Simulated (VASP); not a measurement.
# HCl (P1) in VASP: notebook, part 2 of 2

VASP 6.6.1. The steps go on from the part before.

### 3 Single point, PBE

Contents of INCAR:

```
SYSTEM = HCl
ALGO = Normal
EDIFF = 1E-6
ENCUT = 400
GGA = PE
GGA_COMPAT = .False.
ISIF = 2
ISMEAR = 0
LASPH = .True.
LCHARG = .False.
LREAL = .False.
LWAVE = .False.
NBANDS = 26
NELM = 120
PREC = Accurate
SIGMA = 0.02
```

Contents of KPOINTS:

```
k-points
0
Gamma
  1 1 1
  0 0 0
```

Contents of POSCAR:

```
HCl
1.0
   -2.6918630000      2.6892000000      5.3821080000
    2.6868600000     -2.6888760000      5.3794440000
    2.6894950000      2.6891720000     -0.0011700000
H Cl
4 4
Direct
    0.9658150000      0.9977080000      0.0560410000
    0.0397540000      0.4601190000      0.4932720000
    0.4607780000      0.0144800000      0.4697820000
    0.2430670000      0.1823140000      0.9597920000
    0.4801850000      0.5283570000      0.0674910000
    0.2371990000      0.6815930000      0.3998700000
    0.7809320000      0.2580880000      0.4841180000
    0.7389600000      0.7816870000      0.8846610000
```

Potentials or basis: VASP PAW PBE potentials, release 64 (H, Cl).

The run is started by

```sh
cat potpaw_PBE.64/H/POTCAR potpaw_PBE.64/Cl/POTCAR > POTCAR
mpirun -np 1 vasp_gam > vasp.out
```

OUTCAR:

```text
SYSTEM = HCl
   EDIFF = 1E-6
   ENCUT = 400
   GGA = PE
   ISIF = 2
   ISMEAR = 0
   LASPH = .True.
   LREAL = .False.
   NELM = 120
   PREC = Accurate

 ion  position               nearest neighbor table
   1  0.966  0.998  0.056-
   2  0.040  0.460  0.493-
   3  0.461  0.014  0.470-
   4  0.243  0.182  0.960-
   5  0.480  0.528  0.067-   6 2.03
   6  0.237  0.682  0.400-   5 2.03
   7  0.781  0.258  0.484-
   8  0.739  0.782  0.885-

  LATTYP: Found a triclinic cell.
 ALAT       =     6.5912828474
 B/A-ratio  =     1.1539796081
 C/A-ratio  =     0.5770184931
 COS(alpha) =     0.0001203078
 COS(beta)  =     0.0005715444
 COS(gamma) =     0.5775614747

  Lattice vectors:

 A1 = (  -2.6918630000,   2.6892000000,   5.3821080000)
 A2 = (  -5.3787230000,   5.3780760000,   0.0026640000)
 A3 = (  -2.6894950000,  -2.6891720000,   0.0011700000)

Analysis of symmetry for initial positions (statically):
=====================================================================
 Subroutine PRICEL returns:
 Original cell was already a primitive cell.

 Routine SETGRP: Setting up the symmetry group for a
 triclinic supercell.

 Subroutine GETGRP returns: Found  1 space group operations
 (whereof  1 operations were pure point group operations)
 out of a pool of  2 trial point group operations.

The static configuration has the point symmetry C_1 .

Analysis of symmetry for dynamics (positions and initial velocities):
=====================================================================
 Subroutine PRICEL returns:
 Original cell was already a primitive cell.

 Routine SETGRP: Setting up the symmetry group for a
 triclinic supercell.

 Subroutine GETGRP returns: Found  1 space group operations
 (whereof  1 operations were pure point group operations)
 out of a pool of  2 trial point group operations.

The dynamic configuration has the point symmetry C_1 .

 Subroutine INISYM returns: Found  1 space group operations
 (whereof  1 operations are pure point group operations),
 and found     1 'primitive' translations

----------------------------------------------------------------------------------------

                                     Primitive cell

  volume of cell :     155.6584

  direct lattice vectors                    reciprocal lattice vectors
    -2.691863000  2.689200000  5.382108000    -0.092915674  0.092967243  0.092877405
     2.686860000 -2.688876000  5.379444000     0.093002122 -0.092972844  0.092969435
     2.689495000  2.689172000 -0.001170000     0.185908527  0.185930852  0.000080830

  length of vectors
     6.591282847  6.586933167  3.803292096     0.160942360  0.161048627  0.262930159

  position of ions in fractional coordinates (direct lattice)
     0.965815000  0.997708000  0.056041000
     0.039754000  0.460119000  0.493272000
     0.460778000  0.014480000  0.469782000
     0.243067000  0.182314000  0.959792000
     0.480185000  0.528357000  0.067491000
     0.237199000  0.681593000  0.399870000
     0.780932000  0.258088000  0.484118000
     0.738960000  0.781687000  0.884661000

  ion indices of the primitive-cell ions
   primitive index   ion index
                 1           1
                 2           2
                 3           3
                 4           4
                 5           5
                 6           6
                 7           7
                 8           8

----------------------------------------------------------------------------------------

 KPOINTS: k-points

Automatic generation of k-mesh.
 Grid dimensions read from file:
 generate k-points for:    1    1    1

 Generating k-lattice:

  Cartesian coordinates                     Fractional coordinates (reciprocal lattice)
    -0.092915674  0.092967243  0.092877405     1.000000000 -0.000000000 -0.000000000
     0.093002122 -0.092972844  0.092969435     0.000000000  1.000000000 -0.000000000
     0.185908527  0.185930852  0.000080830    -0.000000000  0.000000000  1.000000000

  Length of vectors
     0.160942360  0.161048627  0.262930159

  Shift w.r.t. Gamma in fractional coordinates (k-lattice)
     0.000000000  0.000000000  0.000000000

 Subroutine IBZKPT returns following result:
 ===========================================

 Found      1 irreducible k-points:

 Following reciprocal coordinates:
            Coordinates               Weight
  0.000000  0.000000  0.000000      1.000000
   k-points           NKPTS =      1   k-points in BZ     NKDIM =      1   number of bands    NBANDS=     26
   number of dos      NEDOS =    301   number of ions     NIONS =      8
   total plane-waves  NPLWV =  64512
   dimension x,y,z NGX =    48 NGY =   48 NGZ =   28
   dimension x,y,z NGXF=    96 NGYF=   96 NGZF=   56
   ions per type =               4   4
   NGX,Y,Z   is equivalent  to a cutoff of  12.11, 12.11, 12.24 a.u.
   NGXF,Y,Z  is equivalent  to a cutoff of  24.21, 24.23, 24.48 a.u.
 SYSTEM =  HCl
   PREC   = accura    normal or accurate (medium, high low for compatibility)
   ISTART =      0    job   : 0-new  1-cont  2-samecut
   ICHARG =      2    charge: 1-file 2-atom 10-const
   ISPIN  =      1    spin polarized calculation?
   LNONCOLLINEAR =      F non collinear calculations
   LSORBIT =      F    spin-orbit coupling
   LASPH  =      T    aspherical Exc in radial PAW
   ENCUT  =  400.0 eV  29.40 Ry    5.42 a.u.  10.75 10.74  6.20*2*pi/ulx,y,z
   NELM   =    120;   NELMIN=  2; NELMDL= -5     # of ELM steps
   EDIFF  = 0.1E-05   stopping-criterion for ELM
   LREAL  =      F    real-space projection
   EDIFFG = 0.1E-04   stopping-criterion for IOM
   NSW    =      0    number of steps for IOM
   IBRION =     -1    ionic relax: 0-MD 1-quasi-New 2-CG
   NFREE  =      0    steps in history (QN), initial steepest desc. (CG)
   ISIF   =      2    stress and relaxation
   ISYM   =      2    0-nonsym 1-usesym 2-fastsym
   POTIM  = 0.5000    time-step for ionic-motion
   TEBEG  =    0.0;   TEEND  =   0.0 temperature during run
   PSTRESS=    0.0 pullay stress
   NELECT =      32.0000    total number of electrons
   NUPDOWN=      -1.0000    fix difference up-down
   EMIN   =  10.00;   EMAX   =-10.00  energy-range for DOS
   EFERMI =   0.00;   METHOD = LEGACY
   ISMEAR =     0;   SIGMA  =   0.02  broadening in eV -4-tet -1-fermi 0-gaus
   EFERMI_NEDOS =   21; number of points for ismear=-14 and -15
   IALGO  =     38    algorithm
   IMIX   =      4    mixing-type and parameters
     AMIX     =   0.40;   BMIX     =  1.00
     AMIX_MAG =   1.60;   BMIX_MAG =  1.00
  volume/ion in A,a.u.               =      19.46       131.30
  Fermi-wavevector in a.u.,A,eV,Ry     =   0.966201  1.825854 12.701632  0.933544
  Thomas-Fermi vector in A             =   2.095982
   LORBIT       =      0    0 simple, 1 ext, 2 COOP (PROOUT), +10 PAW based schemes
   GGA     = PE    functional components
   LHFCALC =     F    Hartree Fock is set to
   AEXX    =    0.0000 exact exchange contribution
   IVDW    =     0    specifies the selected vdW correction
   LEPSILON=     F    determine dielectric tensor
   LRPA    =     F    only Hartree local field effects (RPA)
 non-spin polarized calculation
 Gauss-broadening in eV      SIGMA  =   0.02
  energy-cutoff  :      400.00
  volume of cell :      155.66
 maximum number of plane-waves:      1429
 NGX is ok and might be reduce to    42
   NGX = 21   NGY = 21   NGZ = 13

 number of electron      32.0000000 magnetization

 Free energy of the ion-electron system (eV)
  ---------------------------------------------------
  ext. energy  EPLUGINS =         0.00000000
  ---------------------------------------------------
  free energy    TOTEN  =       -10.26521701 eV

  energy without entropy =      -10.26521701  energy(sigma->0) =      -10.26521701

 E-fermi :  -0.8407     XC(G=0):  -7.6300

 val. band max:       -0.9903167226   @ k =   0.0000   0.0000   0.0000
 cond. band min:      -0.0765844098   @ k =   0.0000   0.0000   0.0000
 fundamental gap:      0.9137323128
 Fermi energy:        -0.8407391188

 k-point     1 :       0.0000    0.0000    0.0000
  band No.  band energies     occupation
      1     -18.6304      2.00000
      2     -14.8058      2.00000
      3     -13.9528      2.00000
      4     -13.8734      2.00000
      5      -7.0161      2.00000
      6      -5.7042      2.00000
[... 18 lines left out ...]
     25       8.8250      0.00000
     26       9.4770      0.00000

------------------------ aborting loop because EDIFF is reached ----------------------------------------

  FORCE on cell =-STRESS in cart. coord.  units (eV):
  Direction    XX          YY          ZZ          XY          YZ          ZX
  --------------------------------------------------------------------------------------
  -------------------------------------------------------------------------------------
  Total       -3.7738035      3.2876503     -3.9413668      4.8244277     -0.9594580      0.2598891
  in kB      -38.8434086     33.8394785    -40.5681222     49.6573853     -9.8756118      2.6750142
  external PRESSURE =     -15.1906841 kB  Pullay stress =       0.0000000 kB

 VOLUME and BASIS-vectors are now :
 -----------------------------------------------------------------------------
  energy-cutoff  :      400.00
  volume of cell :      155.66
      direct lattice vectors                 reciprocal lattice vectors
    -2.691863000  2.689200000  5.382108000    -0.092915674  0.092967243  0.092877405
     2.686860000 -2.688876000  5.379444000     0.093002122 -0.092972844  0.092969435
     2.689495000  2.689172000 -0.001170000     0.185908527  0.185930852  0.000080830

 POSITION                                       TOTAL-FORCE (eV/Angst)
 -----------------------------------------------------------------------------------
      0.23158      0.06526     10.56517         0.860312     -0.341066     -0.744254
      2.45592      0.19620      2.68857         0.182601      0.031847     -0.107425
      0.06203      2.46351      2.55730         0.650337      0.166757      0.241609
      2.41690      2.74448      2.28784        -0.337120      0.271695      0.227935
      0.30855      0.05212      5.42660         2.574790     -2.308170     -1.078351
      2.26829     -0.11952      4.94275        -2.011024      0.770405     -0.249895
     -0.10668      2.70799      5.59086        -1.256388      1.846638      0.251829
      2.49040      2.26436      8.18117        -0.663506     -0.438107      1.458551
 -----------------------------------------------------------------------------------
    total drift:                               -0.000595     -0.000567      0.000229

  FREE ENERGIE OF THE ION-ELECTRON SYSTEM (eV)
  ---------------------------------------------------
  free  energy   TOTEN  =       -10.2652170128 eV

  energy  without entropy=      -10.2652170128  energy(sigma->0) =      -10.26521701
```

Wall time 15 s (1 thread of Intel Xeon 8481C, shared host); peak memory 0.21 GiB.

What came out:

```yaml
Free_energy: -10.2652 eV
Pressure: -1.5 GPa
Largest_force: 3.622 eV/Å
```

Forces in eV/Å, atoms in the order of the input:
```
H    0.860 -0.341 -0.744
H    0.183  0.032 -0.107
H    0.650  0.167  0.242
H   -0.337  0.272  0.228
Cl   2.575 -2.308 -1.078
Cl  -2.011  0.770 -0.250
Cl  -1.256  1.847  0.252
Cl  -0.664 -0.438  1.459
```

Caveat: the k points lie up to 1.65 Å⁻¹ apart, too coarse for converged energies, forces and pressures; forces of over 1 eV/Å act on the atoms, so gaps and moduli don't describe the material at rest.
